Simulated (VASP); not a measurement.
Ga16As16H (a cell with a defect), 33 atoms in the cell. The cell holds a defect, 33 atoms: a = 9.812 Å, b = 9.812 Å, c = 9.812 Å, α = 109.47°, β = 109.47°, γ = 109.47°. 

| Item | Value |
| --- | --- |
| Program | VASP 6.6.1 |
| Task | single point |
| Functional | PBE |
| Potentials or basis | VASP PAW PBE potentials, release 64 (Ga_d, As, H) |
| Cutoff | 400 eV |
| k mesh | 1 × 1 × 1, shifted |
| Occupations | fermi-dirac, width 0.01 eV |
| Spin | no spin polarisation |
| Dipole correction | no |
| Charge | 1 |
| Further INCAR settings | LREAL = Auto; ALGO = Normal; EDIFF = 1e-06; NBANDS = 166; NELECT = 288.0 |

Potentials or basis: VASP PAW PBE potentials, release 64 (Ga_d, As, H).

Launch:

```console
$ cat potpaw_PBE.64/Ga_d/POTCAR potpaw_PBE.64/As/POTCAR potpaw_PBE.64/H/POTCAR > POTCAR
$ mpirun -np 1 vasp_std > vasp.out
```

Hardware: 1 thread of Intel Xeon 8259CL, with other jobs on the host.

How long does it take, and how much memory?

Run time: 8.9 min on 1 thread of Intel Xeon 8259CL, with other jobs on the host, peak memory 0.55 GiB. Counts: scf iterations 18, k points 1.
